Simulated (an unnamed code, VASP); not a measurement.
**Sr2Li3Mo: VASP beside the unnamed code**

```
CELL_PARAMETERS angstrom
5.81383 0.00000 0.00000
-2.90692 5.03493 0.00000
0.00000 0.00000 5.84929
ATOMIC_POSITIONS crystal
Li 0.50000 0.00000 0.50000
Li 0.00000 0.50000 0.50000
Li 0.50000 0.50000 0.50000
Sr 0.33333 0.66667 0.00000
Sr 0.66667 0.33333 0.00000
Mo 0.00000 0.00000 0.00000
```

Change from the starting cell: species swapped into the HoCo3Cu2 type (P6/mmm, No. 191).

Alike in both runs: task relaxation of cell and atoms; functional PBE; k mesh 6 × 6 × 6; occupations gaussian, width 0.1 eV; collinear spin.

|  | VASP | unnamed code |
| --- | --- | --- |
| version | VASP 6.6.1 | unnamed code |
| potentials or method | VASP PAW PBE potentials, release 64 (Li_sv, Sr_sv, Mo_sv) | scalar-relativistic, plane waves, PAW |
| plane-wave cutoff (eV) | 600 | 420 |
| valence electrons in the cell | 43 | 43 |

The unnamed code gave:

* gap on the k mesh at the Fermi level, each at its own relaxed structure (eV): none
* net moment per atom (μB): 0.61
* size of the moment on the site where the two differ most (μB): 3.47
* relaxed volume (Å³/atom): 33.19
* relaxed length of the cell vector where the two differ most in proportion (Å): 6.096

Question: Estimate VASP's values.

Answer: gap on the k mesh at the Fermi level, each at its own relaxed structure (eV): none; net moment per atom (μB): 0.61; size of the moment on the site where the two differ most (μB): 3.14; relaxed volume (Å³/atom): 33.09; relaxed length of the cell vector where the two differ most in proportion (Å): 6.086.

Site moments also hang on the region over which each program counts them. A gap of «none» marks a metal or a gap that the smearing closes.

Noted on VASP's run: the cutoff is under 1.25 times that of the potentials, so the pressure is a little rough; the volume moved by over 15 %.

Time and hardware:

|  | VASP | unnamed code |
| --- | --- | --- |
| wall time | not given | 50 s |
| run on | 4 cores (one MPI rank each) | 1 thread |
| processor | Intel Xeon 6975P-C (Granite Rapids) | Intel Xeon 6975P-C (Granite Rapids) |
| launch command | `mpirun -np 4 vasp_std > vasp.out` | `dft run input.yaml --threads 1 --pin off --max-ram 2560MiB --backend cpu --events-out ev --progress --plain --runs-dir out` |

Each run was timed once on a host shared with other jobs, which can slow it. The unnamed code's time covers its whole relaxation, of 5 steps. The unnamed code was a development build.
